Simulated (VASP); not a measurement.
Crystal: La2Ir.

```xyz
3
Lattice="5.3012 0.0000 0.0000 -2.6506 4.5910 0.0000 0.0000 0.0000 3.0574" Properties=species:S:1:pos:R:3 pbc="T T T"
La    2.6506    1.5303    0.0000
La    0.0000    3.0606    0.0000
Ir    0.0000    0.0000    0.0000
```

The cell was generated, and may not be a known phase.

```yaml
Program: VASP 6.6.1
Task: relaxation of cell and atoms
Functional: PBE
Potentials_or_basis: VASP PAW PBE potentials, release 64 (La, Ir)
Cutoff: 500 eV
k_mesh: 6 × 6 × 6
Occupations: gaussian, width 0.1 eV
Spin: no spin polarisation
```

At the start: pressure -0.4 GPa; volume 24.80 Å³/atom.

How do energy, volume and symmetry change on relaxing?

Over 3 steps the energy falls by 2.9 meV/atom and the volume is 24.63 Å³/atom (-0.7 %); space group P6/mmm (No. 191, to 0.1 Å) before and after.

Step by step:
```tsv
step	energy change (eV)	largest force (eV/Å)	pressure (GPa)	volume (Å³)
1	0.0000	0.0000	-0.42	74.41
2	-0.0072	0.0000	-0.09	73.70
3	-0.0086	0.0000	-0.21	73.89
```

Final structure:
```cif
data_structure
_symmetry_space_group_name_H-M 'P 1'
_symmetry_Int_Tables_number 1
_cell_length_a 5.3180
_cell_length_b 5.3180
_cell_length_c 3.0171
_cell_angle_alpha 90.000
_cell_angle_beta 90.000
_cell_angle_gamma 120.000
_cell_volume 73.89
loop_
_atom_site_label
_atom_site_type_symbol
_atom_site_fract_x
_atom_site_fract_y
_atom_site_fract_z
_atom_site_occupancy
La1 La 0.66667 0.33333 0.00000 1
La2 La 0.33333 0.66667 0.00000 1
Ir1 Ir 0.00000 0.00000 0.00000 1
```

Cost: the PBE cell relaxation behind this (3 atoms in its input) took 2 min of wall time on one MPI rank of Intel Xeon 8481C. Command: `mpirun -np 1 vasp_std > vasp.out`. The host was shared, so the time is rough.
